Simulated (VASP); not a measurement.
Input of a VASP 6.6.1 run:

INCAR

```
SYSTEM = NaI
  PREC = Accurate
  ENCUT = 520
  EDIFF = 1E-6
  ISMEAR = 0
  SIGMA = 0.01
  LREAL = .FALSE.
  LASPH = .TRUE.
  NELM = 80
  ALGO = Normal
  ISIF = 2
  LWAVE = .FALSE.
  LCHARG = .FALSE.
  GGA = PE
  NBANDS = 14
```

File KPOINTS:

```
Automatic mesh
0
G
  4 4 4
  0 0 0
```

The input POSCAR:

```
NaI
1.0
    0.0000000000      3.2297205588      3.2297205588
    3.2297205588      0.0000000000      3.2297205588
    3.2297205588      3.2297205588      0.0000000000
Na I
1 1
Direct
    0.0000000000      0.0000000000      0.0000000000
    0.5000000000      0.5000000000      0.5000000000
```

Potentials or basis: VASP PAW PBE potentials, release 64 (Na_pv, I).

Run with:

```bash
$ cat potpaw_PBE.64/Na_pv/POTCAR potpaw_PBE.64/I/POTCAR > POTCAR
$ mpirun -np 1 vasp_std > vasp.out
```

Question: What does it give for the band gap on the k mesh?

Answer: 3.66 eV.

Question: Estimate the pressure.

Answer: 0.6 GPa.

Caveat: the k points lie up to 0.42 Å⁻¹ apart; spin-orbit coupling is left out, which moves the levels of the heavy elements.

Time and hardware: the PBE single point behind this (2 atoms in its input) took 23 s of wall time on one MPI rank of Intel Xeon 8259CL. The host was shared, so the time is rough.
